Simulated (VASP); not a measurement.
# AsC3N3 (C2) in VASP: electric field gradients with PBE

Aim: the electric field gradients of AsC3N3 with PBE.

Everything below comes from runs of VASP 6.6.1. Logs are shortened: lines on timing, memory, paths and dates and some standing lists are left out, and cuts for length are marked.

**1. The cell of the first run**

The structure is monoclinic, space group C2 (No. 5). Conventional cell: a = 9.190 Å, b = 6.900 Å, c = 8.920 Å, α = 90.00°, β = 101.20°, γ = 90.00°. As (site symmetry 1) has 3 C at 1.97 to 1.98 Å and 3 N at 2.67 to 2.80 Å within 2.8 Å. C (site symmetry 1) has 1 N at 1.16 Å within 1.6 Å. Within 1.6 Å of C (site symmetry 1) lie 1 N at 1.16 Å. Within 1.6 Å of C (site symmetry 1) lie 1 N at 1.16 Å. Within 1.6 Å of N (site symmetry 1) lie 1 C at 1.16 Å. Within 1.6 Å of N (site symmetry 1) lie 1 C at 1.16 Å. Within 1.6 Å of N (site symmetry 1) lie 1 C at 1.16 Å.

**2. Electric field gradients, PBE**

Input file INCAR:

```
PREC = Accurate
ENCUT = 520
EDIFF = 1E-8
ISMEAR = -1
SIGMA = 0.02
LREAL = False
LASPH = True
NELM = 120
ALGO = Normal
ISIF = 2
LWAVE = False
LCHARG = False
GGA = PE
LEFG = True
NBANDS = 55
GGA_COMPAT = False
```

Input file KPOINTS:

```
regular mesh
0
Gamma
  5 5 3
```

Input file POSCAR:

```
AsC3N3
1.0
    4.5950000000     -3.4500000000      0.0000000000
    4.5950000000      3.4500000000      0.0000000000
   -1.7325700000      0.0000000000      8.7501200000
As C N
2 6 6
Direct
    0.2951293755      0.2949045224      0.2621687797
    0.7050954776      0.7048706245      0.7378312203
    0.0059121565      0.4318030148      0.3724010734
    0.5681969852      0.9940878435      0.6275989266
    0.2375465944      0.9682105663      0.2490241906
    0.0317894337      0.7624534056      0.7509758094
    0.0866035516      0.3506592043      0.0671012870
    0.6493407957      0.9133964484      0.9328987130
    0.9758287210      0.4006596597      0.9508328635
    0.5993403403      0.0241712790      0.0491671365
    0.2242096248      0.7703131485      0.2486315767
    0.2296868515      0.7757903752      0.7513684233
    0.8496611630      0.5223410708      0.4479787309
    0.4776589292      0.1503388370      0.5520212691
```

Potentials or basis: VASP PAW PBE potentials, release 64 (As_d, C, N).

The run is started by

```bash
> cat potpaw_PBE.64/As_d/POTCAR potpaw_PBE.64/C/POTCAR potpaw_PBE.64/N/POTCAR > POTCAR
> mpirun -np 1 vasp_std > vasp.out
```

OUTCAR:

```text
PREC = Accurate
   ENCUT = 520
   EDIFF = 1E-8
   ISMEAR = -1
   LREAL = False
   LASPH = True
   NELM = 120
   ISIF = 2
   GGA = PE

 ion  position               nearest neighbor table
   1  0.295  0.295  0.262-   7 1.97   3 1.97   5 1.98
   2  0.705  0.705  0.738-   8 1.97   4 1.97   6 1.98
   3  0.006  0.432  0.372-  13 1.16   1 1.97
   4  0.568  0.994  0.628-  14 1.16   2 1.97
   5  0.238  0.968  0.249-  11 1.16   1 1.98
   6  0.032  0.762  0.751-  12 1.16   2 1.98
   7  0.087  0.351  0.067-   9 1.16   1 1.97
   8  0.649  0.913  0.933-  10 1.16   2 1.97
   9  0.976  0.401  0.951-   7 1.16
  10  0.599  0.024  0.049-   8 1.16
  11  0.224  0.770  0.249-   5 1.16
  12  0.230  0.776  0.751-   6 1.16
  13  0.850  0.522  0.448-   3 1.16
  14  0.478  0.150  0.552-   4 1.16

  LATTYP: Found a base centered monoclinic cell.
 ALAT       =     9.1900000000
 B/A-ratio  =     0.7508161045
 C/A-ratio  =     0.9706202322
 COS(beta)  =    -0.1942343064

  Lattice vectors:

 A1 = (   4.5950000000,  -3.4500000000,   0.0000000000)
 A2 = (   4.5950000000,   3.4500000000,   0.0000000000)
 A3 = (  -1.7325700000,   0.0000000000,   8.7501200000)

Analysis of symmetry for initial positions (statically):
=====================================================================
 Subroutine PRICEL returns:
 Original cell was already a primitive cell.

 Routine SETGRP: Setting up the symmetry group for a
 base centered monoclinic supercell.

 Subroutine GETGRP returns: Found  2 space group operations
 (whereof  2 operations were pure point group operations)
 out of a pool of  4 trial point group operations.

The static configuration has the point symmetry C_2 .

Analysis of symmetry for dynamics (positions and initial velocities):
=====================================================================
 Subroutine PRICEL returns:
 Original cell was already a primitive cell.

 Routine SETGRP: Setting up the symmetry group for a
 base centered monoclinic supercell.

 Subroutine GETGRP returns: Found  2 space group operations
 (whereof  2 operations were pure point group operations)
 out of a pool of  4 trial point group operations.

The dynamic configuration has the point symmetry C_2 .

 Subroutine INISYM returns: Found  2 space group operations
 (whereof  2 operations are pure point group operations),
 and found     1 'primitive' translations

----------------------------------------------------------------------------------------

                                     Primitive cell

  volume of cell :     277.4269

  direct lattice vectors                    reciprocal lattice vectors
     4.595000000 -3.450000000  0.000000000     0.108813928 -0.144927536  0.021545733
     4.595000000  3.450000000  0.000000000     0.108813928  0.144927536  0.021545733
    -1.732570000  0.000000000  8.750120000     0.000000000  0.000000000  0.114284147

  length of vectors
     5.746000783  5.746000783  8.919999934     0.182506658  0.182506658  0.114284147

  position of ions in fractional coordinates (direct lattice)
     0.295129375  0.294904522  0.262168780
     0.705095478  0.704870625  0.737831220
     0.005912157  0.431803015  0.372401073
     0.568196985  0.994087843  0.627598927
     0.237546594  0.968210566  0.249024191
     0.031789434  0.762453406  0.750975809
     0.086603552  0.350659204  0.067101287
     0.649340796  0.913396448  0.932898713
     0.975828721  0.400659660  0.950832863
     0.599340340  0.024171279  0.049167137
     0.224209625  0.770313149  0.248631577
     0.229686851  0.775790375  0.751368423
     0.849661163  0.522341071  0.447978731
[... 115 lines left out ...]
   LHFCALC =     F    Hartree Fock is set to
   AEXX    =    0.0000 exact exchange contribution
   IVDW    =     0    specifies the selected vdW correction
   LEPSILON=     F    determine dielectric tensor
   LRPA    =     F    only Hartree local field effects (RPA)
 non-spin polarized calculation
  energy-cutoff  :      520.00
  volume of cell :      277.43
 maximum number of plane-waves:      7483
 NGX is ok and might be reduce to    48

 number of electron      83.9999994 magnetization

 Free energy of the ion-electron system (eV)
  ---------------------------------------------------
  ext. energy  EPLUGINS =         0.00000000
  ---------------------------------------------------
  free energy    TOTEN  =      -105.52800717 eV

  energy without entropy =     -105.52800717  energy(sigma->0) =     -105.52800717

 E-fermi :  -2.4730     XC(G=0):  -7.3371

 val. band max:       -3.0029321705   @ k =   0.0000   0.0000   0.0000
 cond. band min:       1.6565610668   @ k =   0.2000   0.2000   0.0000
 fundamental gap:      4.6594932373
 Fermi energy:        -2.4729616170

 k-point     1 :       0.0000    0.0000    0.0000
  band No.  band energies     occupation
      1     -37.6178      2.00000
      2     -37.6178      2.00000
      3     -37.6171      2.00000
      4     -37.6171      2.00000
      5     -37.5353      2.00000
      6     -37.5353      2.00000
[... 1357 lines left out ...]
     53       3.3668      0.00000
     54       4.0925      0.00000
 [bands above 54 left out]

------------------------ aborting loop because EDIFF is reached ----------------------------------------

  FORCE on cell =-STRESS in cart. coord.  units (eV):
  Direction    XX          YY          ZZ          XY          YZ          ZX
  --------------------------------------------------------------------------------------
  -------------------------------------------------------------------------------------
  Total        1.6984789      1.6807940      1.7104569      0.0000000      0.0000000      0.1120221
  in kB        9.8089408      9.7068085      9.8781158      0.0000000      0.0000000      0.6469422
  external PRESSURE =       9.7979550 kB  Pullay stress =       0.0000000 kB

 VOLUME and BASIS-vectors are now :
 -----------------------------------------------------------------------------
  energy-cutoff  :      520.00
  volume of cell :      277.43
      direct lattice vectors                 reciprocal lattice vectors
     4.595000000 -3.450000000  0.000000000     0.108813928 -0.144927536  0.021545733
     4.595000000  3.450000000  0.000000000     0.108813928  0.144927536  0.021545733
    -1.732570000  0.000000000  8.750120000     0.000000000  0.000000000  0.114284147

 POSITION                                       TOTAL-FORCE (eV/Angst)
 -----------------------------------------------------------------------------------
      2.25698     -0.00078      2.29401        -0.040424      0.027617     -0.003695
      5.20045     -0.00078      6.45611         0.040424      0.027617      0.003695
      1.36609      1.46932      3.25855         0.178008     -0.344376     -0.271800
      6.09134      1.46932      5.49157        -0.178008     -0.344376      0.271800
      5.10900      2.52079      2.17899         0.407067      0.262692     -0.004857
      2.34843      2.52079      6.57113        -0.407067      0.262692      0.004857
      1.89296      0.91099      0.58714         0.029557     -0.221141      0.400874
      5.56447      0.91099      8.16298        -0.029557     -0.221141     -0.400874
      4.67758     -1.98433      8.31990        -0.025889      0.204719     -0.368879
      2.77985     -1.98433      0.43022         0.025889      0.204719      0.368879
      4.13906      1.88406      2.17556        -0.378387     -0.251463     -0.001717
      3.31837      1.88406      6.57456         0.378387     -0.251463      0.001717
      5.52820     -1.12925      3.91987        -0.163238      0.321952      0.259666
      1.92923     -1.12925      4.83025         0.163238      0.321952     -0.259666
 -----------------------------------------------------------------------------------
    total drift:                                0.000000     -0.000126      0.000000

  FREE ENERGIE OF THE ION-ELECTRON SYSTEM (eV)
  ---------------------------------------------------
  free  energy   TOTEN  =      -105.5280071719 eV

  energy  without entropy=     -105.5280071719  energy(sigma->0) =     -105.52800717

 Electric field gradients (V/A^2)
---------------------------------------------------------------------
 ion       V_xx      V_yy      V_zz      V_xy      V_xz      V_yz
---------------------------------------------------------------------
   1    -121.653    44.538    77.115   119.844   -69.221    36.363
   2    -121.653    44.538    77.115  -119.844   -69.221   -36.363
   3      14.557   -13.781    -0.776    17.509    15.200   -30.060
   4      14.557   -13.781    -0.776   -17.509    15.200    30.060
   5     -24.849     0.915    23.934   -33.235    -0.035     0.344
   6     -24.849     0.915    23.934    33.235    -0.035    -0.344
   7      23.259     6.795   -30.054     1.858    -2.473    29.459
   8      23.259     6.795   -30.054    -1.858    -2.473   -29.459
   9      41.502    16.208   -57.709     6.095   -10.474    54.893
  10      41.502    16.208   -57.709    -6.095   -10.474   -54.893
  11     -50.163     5.528    44.635   -57.302    -2.321    -0.244
  12     -50.163     5.528    44.635    57.302    -2.321     0.244
  13      23.659   -27.983     4.325    39.076    27.579   -55.094
  14      23.659   -27.983     4.325   -39.076    27.579    55.094
---------------------------------------------------------------------

 Electric field gradients after diagonalization (V/A^2)
 (convention: |V_zz| > |V_xx| > |V_yy|)
----------------------------------------------------------------------
 ion       V_xx      V_yy      V_zz     asymmetry (V_yy - V_xx)/ V_zz
----------------------------------------------------------------------
   1     107.277    98.710  -205.987       0.042
   2     107.277    98.710  -205.987       0.042
   3      24.180    22.608   -46.787       0.034
   4      24.180    22.608   -46.787       0.034
   5      24.136    23.476   -47.612       0.014
   6      24.136    23.476   -47.612       0.014
   7      23.704    22.806   -46.510       0.019
   8      23.704    22.806   -46.510       0.019
   9      45.498    42.560   -88.058       0.033
  10      45.498    42.560   -88.058       0.033
  11      44.963    41.098   -86.061       0.045
  12      44.963    41.098   -86.061       0.045
  13      46.237    43.216   -89.453       0.034
  14      46.237    43.216   -89.453       0.034
----------------------------------------------------------------------

           NMR quadrupolar parameters

 Cq : quadrupolar parameter    Cq=e*Q*V_zz/h
 eta: asymmetry parameters     (V_yy - V_xx)/ V_zz
 Q  : nuclear electric quadrupole moment in mb (millibarn)
----------------------------------------------------------------------
 ion       Cq(MHz)       eta       Q (mb)
----------------------------------------------------------------------
   1      -0.498       0.042       1.000
   2      -0.498       0.042       1.000
   3      -0.113       0.034       1.000
   4      -0.113       0.034       1.000
   5      -0.115       0.014       1.000
   6      -0.115       0.014       1.000
   7      -0.112       0.019       1.000
   8      -0.112       0.019       1.000
   9      -0.213       0.033       1.000
  10      -0.213       0.033       1.000
  11      -0.208       0.045       1.000
  12      -0.208       0.045       1.000
  13      -0.216       0.034       1.000
  14      -0.216       0.034       1.000
----------------------------------------------------------------------
```

It took 8.4 min on 1 thread of Intel Xeon Platinum 8559C (Emerald Rapids), shared host; peak memory 0.55 GiB.

Results:

| Item | Value |
| --- | --- |
| Free energy | -105.5280 eV |
| Pressure | 1.0 GPa |
| Largest force | 0.484 eV/Å |
| Band gap on the k mesh | 4.66 eV (least direct gap 4.67 eV) |
| Largest electric field gradient by atom | As -206.0; C -46.8, -47.6, -46.5 (each value once); N -88.1, -86.1, -89.5 (each value once) V/Å² |

Forces in eV/Å, atoms in the order of the input:
```
As  -0.040  0.028 -0.004
As   0.040  0.028  0.004
C    0.178 -0.344 -0.272
C   -0.178 -0.344  0.272
C    0.407  0.263 -0.005
C   -0.407  0.263  0.005
C    0.030 -0.221  0.401
C   -0.030 -0.221 -0.401
N   -0.026  0.205 -0.369
N    0.026  0.205  0.369
N   -0.378 -0.251 -0.002
N    0.378 -0.251  0.002
N   -0.163  0.322  0.260
N    0.163  0.322 -0.260
```

Electric field gradients, principal values (V/Å²):
```
atom   least   middle  greatest (by size)
1 As  98.710  107.277            -205.987
2 As  98.710  107.277            -205.987
 3 C  22.608   24.180             -46.787
 4 C  22.608   24.180             -46.787
 5 C  23.476   24.136             -47.612
 6 C  23.476   24.136             -47.612
 7 C  22.806   23.704             -46.510
 8 C  22.806   23.704             -46.510
 9 N  42.560   45.498             -88.058
10 N  42.560   45.498             -88.058
11 N  41.098   44.963             -86.061
12 N  41.098   44.963             -86.061
13 N  43.216   46.237             -89.453
14 N  43.216   46.237             -89.453
```

Caveat: without QUAD_EFG the Cq values of the log hold for a quadrupole moment of 1 mb, not for the nuclei. A k mesh can miss the band edges.
